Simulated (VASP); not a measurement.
# Ir (Fm-3m) in VASP: notebook

Ir is run at these levels: r2SCAN, PBEsol; tasks: single point.

Everything below comes from runs of VASP 6.6.1. Logs are shortened: lines on timing, memory, paths and dates and some standing lists are left out, and cuts for length are marked.

**1. The cell of the first run**

It takes space group Fm-3m (No. 225, cubic). Conventional cell: a = 3.839 Å, b = 3.839 Å, c = 3.839 Å, α = 90.00°, β = 90.00°, γ = 90.00°. Ir (site symmetry m-3m) has 12 Ir at 2.71 Å within 3.6 Å.

**2. Single point, r2SCAN**

POSCAR

```
Ir
1.0
    0.0000000000      1.9197000000      1.9197000000
    1.9197000000      0.0000000000      1.9197000000
    1.9197000000      1.9197000000      0.0000000000
Ir
1
Direct
    0.0000000000      0.0000000000      0.0000000000
```

INCAR.step1

```
ALGO = Normal ; EDIFF = 1E-5
ENCUT = 550 ; GGA = PE
GGA_COMPAT = False ; ISMEAR = -1
LASPH = True ; LCHARG = False
LREAL = False ; LWAVE = True
NBANDS = 10 ; NELM = 120
PREC = Accurate ; SIGMA = 0.05
```

INCAR.step2

```
ALGO = Normal ; EDIFF = 1E-6
ENCUT = 550 ; GGA_COMPAT = False
ISIF = 2 ; ISMEAR = -1
ISTART = 1 ; LASPH = True
LCHARG = False ; LMIXTAU = True
LREAL = False ; LWAVE = False
METAGGA = R2SCAN ; NBANDS = 10
NELM = 120 ; PREC = Accurate
SIGMA = 0.05
```

KPOINTS

```
k-points
0
Gamma
  18 18 18
```

Potentials or basis: VASP PAW PBE potentials, release 64 (Ir).

On the command line:

```console
$ cat potpaw_PBE.64/Ir/POTCAR > POTCAR
$ cp INCAR.step1 INCAR
$ mpirun -np 1 vasp_std > vasp.out
$ cp INCAR.step2 INCAR
$ mpirun -np 1 vasp_std > vasp.out
```

OUTCAR:

```text
EDIFF = 1E-6
   ENCUT = 550
   ISIF = 2
   ISMEAR = -1
   ISTART = 1
   LASPH = True
   LREAL = False
   METAGGA = R2SCAN
   NELM = 120
   PREC = Accurate

 ion  position               nearest neighbor table
   1  0.000  0.000  0.000-

  LATTYP: Found a face centered cubic cell.
 ALAT       =     3.8394000000

  Lattice vectors:

 A1 = (   0.0000000000,   1.9197000000,   1.9197000000)
 A2 = (   1.9197000000,   0.0000000000,   1.9197000000)
 A3 = (   1.9197000000,   1.9197000000,   0.0000000000)

Analysis of symmetry for initial positions (statically):
=====================================================================
 Subroutine PRICEL returns:
 Original cell was already a primitive cell.

 Routine SETGRP: Setting up the symmetry group for a
 face centered cubic supercell.

 Subroutine GETGRP returns: Found 48 space group operations
 (whereof 48 operations were pure point group operations)
 out of a pool of 48 trial point group operations.

The static configuration has the point symmetry O_h .

Analysis of symmetry for dynamics (positions and initial velocities):
=====================================================================
 Subroutine PRICEL returns:
 Original cell was already a primitive cell.

 Routine SETGRP: Setting up the symmetry group for a
 face centered cubic supercell.

 Subroutine GETGRP returns: Found 48 space group operations
 (whereof 48 operations were pure point group operations)
 out of a pool of 48 trial point group operations.

The dynamic configuration has the point symmetry O_h .

 Subroutine INISYM returns: Found 48 space group operations
 (whereof 48 operations are pure point group operations),
 and found     1 'primitive' translations

----------------------------------------------------------------------------------------

                                     Primitive cell

  volume of cell :      14.1491

  direct lattice vectors                    reciprocal lattice vectors
     0.000000000  1.919700000  1.919700000    -0.260457363  0.260457363  0.260457363
     1.919700000  0.000000000  1.919700000     0.260457363 -0.260457363  0.260457363
     1.919700000  1.919700000  0.000000000     0.260457363  0.260457363 -0.260457363

  length of vectors
     2.714865776  2.714865776  2.714865776     0.451125386  0.451125386  0.451125386
[... 75 lines left out ...]
   LSORBIT =      F    spin-orbit coupling
   LASPH  =      T    aspherical Exc in radial PAW
   ENCUT  =  550.0 eV  40.42 Ry    6.36 a.u.   5.19  5.19  5.19*2*pi/ulx,y,z
   NELM   =    120;   NELMIN=  2; NELMDL=  0     # of ELM steps
   EDIFF  = 0.1E-05   stopping-criterion for ELM
   LREAL  =      F    real-space projection
   EDIFFG = 0.1E-04   stopping-criterion for IOM
   NSW    =      0    number of steps for IOM
   IBRION =     -1    ionic relax: 0-MD 1-quasi-New 2-CG
   NFREE  =      0    steps in history (QN), initial steepest desc. (CG)
   ISIF   =      2    stress and relaxation
   ISYM   =      2    0-nonsym 1-usesym 2-fastsym
   POTIM  = 0.5000    time-step for ionic-motion
   TEBEG  =    0.0;   TEEND  =   0.0 temperature during run
   PSTRESS=    0.0 pullay stress
   NELECT =       9.0000    total number of electrons
   NUPDOWN=      -1.0000    fix difference up-down
   EMIN   =  10.00;   EMAX   =-10.00  energy-range for DOS
   EFERMI =   0.00;   METHOD = LEGACY
   ISMEAR =    -1;   SIGMA  =   0.05  broadening in eV -4-tet -1-fermi 0-gaus
   EFERMI_NEDOS =   21; number of points for ismear=-14 and -15
   IALGO  =     38    algorithm
   IMIX   =      4    mixing-type and parameters
     AMIX     =   0.40;   BMIX     =  1.00
     AMIX_MAG =   1.60;   BMIX_MAG =  1.00
  volume/ion in A,a.u.               =      14.15        95.48
  Fermi-wavevector in a.u.,A,eV,Ry     =   1.407923  2.660589 26.970118  1.982248
  Thomas-Fermi vector in A             =   2.530133
   LORBIT       =      0    0 simple, 1 ext, 2 COOP (PROOUT), +10 PAW based schemes
   METAGGA = R2SCAN    functional components
   LHFCALC =     F    Hartree Fock is set to
   AEXX    =    0.0000 exact exchange contribution
   IVDW    =     0    specifies the selected vdW correction
   LEPSILON=     F    determine dielectric tensor
   LRPA    =     F    only Hartree local field effects (RPA)
 non-spin polarized calculation
  energy-cutoff  :      550.00
  volume of cell :       14.15
 maximum number of plane-waves:       432
 NGX is ok and might be reduce to    24

 number of electron       9.0000000 magnetization

 Free energy of the ion-electron system (eV)
  ---------------------------------------------------
  ext. energy  EPLUGINS =         0.00000000
  ---------------------------------------------------
  free energy    TOTEN  =       -52.37011393 eV

  energy without entropy =      -52.36217943  energy(sigma->0) =      -52.36614668

 E-fermi :  10.2153     XC(G=0): -15.3270

 val. band max:       10.2096771671   @ k =   0.3333   0.1111   0.0556
 cond. band min:      10.2227915049   @ k =   0.5000   0.2222   0.1111
 fundamental gap:      0.0131143377
 Fermi energy:        10.2152967964

 k-point     1 :       0.0000    0.0000    0.0000
  band No.  band energies     occupation
      1      -1.3532      2.00000
      2       6.1755      2.00000
      3       6.1755      2.00000
      4       6.1755      2.00000
      5       8.8866      2.00000
      6       8.8866      2.00000
      7      25.2761      0.00000
      8      31.1405      0.00000
      9      31.1405      0.00000
     10      31.1405      0.00000
[... 287 lines left out ...]
 k-point    24 :      -0.2222    0.0556    0.0000
  band No.  band energies     occupation
      1       0.9542      2.00000
      2       5.4775      2.00000
      3       6.6287      2.00000
      4       6.7250      2.00000
      5       8.6162      2.00000
      6       9.5090      2.00000
      7      25.1845      0.00000
      8      27.9431      0.00000
      9      33.2958      0.00000
     10      34.6790      0.00000

 [... further k-points ...]
[... 5 lines left out ...]
  --------------------------------------------------------------------------------------
  -------------------------------------------------------------------------------------
  Total        0.3563739      0.3563739      0.3563739     -0.0000000      0.0000000      0.0000000
  in kB       40.3539806     40.3539806     40.3539806     -0.0000000      0.0000000      0.0000000
  external PRESSURE =      40.3539806 kB  Pullay stress =       0.0000000 kB

 VOLUME and BASIS-vectors are now :
 -----------------------------------------------------------------------------
  energy-cutoff  :      550.00
  volume of cell :       14.15
      direct lattice vectors                 reciprocal lattice vectors
     0.000000000  1.919700000  1.919700000    -0.260457363  0.260457363  0.260457363
     1.919700000  0.000000000  1.919700000     0.260457363 -0.260457363  0.260457363
     1.919700000  1.919700000  0.000000000     0.260457363  0.260457363 -0.260457363

 POSITION                                       TOTAL-FORCE (eV/Angst)
 -----------------------------------------------------------------------------------
      0.00000      0.00000      0.00000        -0.000000     -0.000000      0.000000
 -----------------------------------------------------------------------------------
    total drift:                               -0.000000      0.000000     -0.000000

  FREE ENERGIE OF THE ION-ELECTRON SYSTEM (eV)
  ---------------------------------------------------
  free  energy   TOTEN  =       -52.3701139316 eV

  energy  without entropy=      -52.3621794294  energy(sigma->0) =      -52.36614668
```

OUTCAR.step1:

```text
EDIFF = 1E-5
   ENCUT = 550
   GGA = PE
   ISMEAR = -1
   LASPH = True
[... 527 lines left out ...]

 POSITION                                       TOTAL-FORCE (eV/Angst)
 -----------------------------------------------------------------------------------
      0.00000      0.00000      0.00000        -0.000000      0.000000      0.000000
 -----------------------------------------------------------------------------------
    total drift:                               -0.000000      0.000000     -0.000000

  FREE ENERGIE OF THE ION-ELECTRON SYSTEM (eV)
  ---------------------------------------------------
  free  energy   TOTEN  =        -8.8446204132 eV

  energy  without entropy=       -8.8364253892  energy(sigma->0) =       -8.84052290
```

Wall time 66 s (1 thread of Intel Xeon 8481C, shared host); peak memory 0.17 GiB.

Results:

| Item | Value |
| --- | --- |
| Free energy | -52.3701 eV |
| Pressure | 4.0 GPa |
| Band gap on the k mesh | zero (an odd number of electrons rules out a gap without spin polarisation) |

Caveat: the cell stands under pressure; the PAW data sets were made with another functional, which shifts forces and pressure a little; spin-orbit coupling is left out, which moves the levels of the heavy elements.

**3. Single point, PBEsol**

INCAR

```
PREC = Accurate
ENCUT = 500
EDIFF = 1E-6
ISMEAR = -1
SIGMA = 0.05
LREAL = False
LASPH = True
NELM = 120
ALGO = Normal
ISIF = 2
LWAVE = False
LCHARG = False
GGA = PS
NBANDS = 10
GGA_COMPAT = False
```

KPOINTS

```
Automatic mesh
0
Gamma
  18 18 18
```

POSCAR is that of step 2.

Potentials or basis: VASP PAW PBE potentials, release 64 (Ir).

On the command line:

```console
$ cat potpaw_PBE.64/Ir/POTCAR > POTCAR
$ mpirun -np 1 vasp_std > vasp.out
```

Run time: 18 s. Hardware: 1 thread of Intel Xeon 8481C, shared host; peak memory 0.15 GiB.

The run converged. Its results:

| Property | Result |
| --- | --- |
| Free energy | -9.8246 eV |
| Pressure | -1.8 GPa |
| Band gap on the k mesh | zero (an odd number of electrons rules out a gap without spin polarisation) |

Levels at points of the mesh, in eV from the Fermi level:
| k point | band 1 | band 2 | band 3 | band 4 | band 5 | band 6 | band 7 | band 8 | band 9 |
| --- | --- | --- | --- | --- | --- | --- | --- | --- | --- |
| (0.00, 0.00, 0.00) | -11.22 | -3.93 | -3.93 | -3.93 | -1.22 | -1.22 | 14.29 | 19.86 | 19.86 |
| (0.50, 0.00, 0.00) | -8.17 | -4.03 | -4.03 | -0.85 | 0.87 | 0.87 | 7.19 | 13.81 | 19.73 |
| (0.50, 0.50, 0.00) | -7.97 | -7.40 | 0.85 | 1.45 | 1.45 | 1.61 | 10.43 | 11.63 | 11.63 |

Caveat: the PAW data sets were made with another functional, which shifts forces and pressure a little; spin-orbit coupling is left out, which moves the levels of the heavy elements.
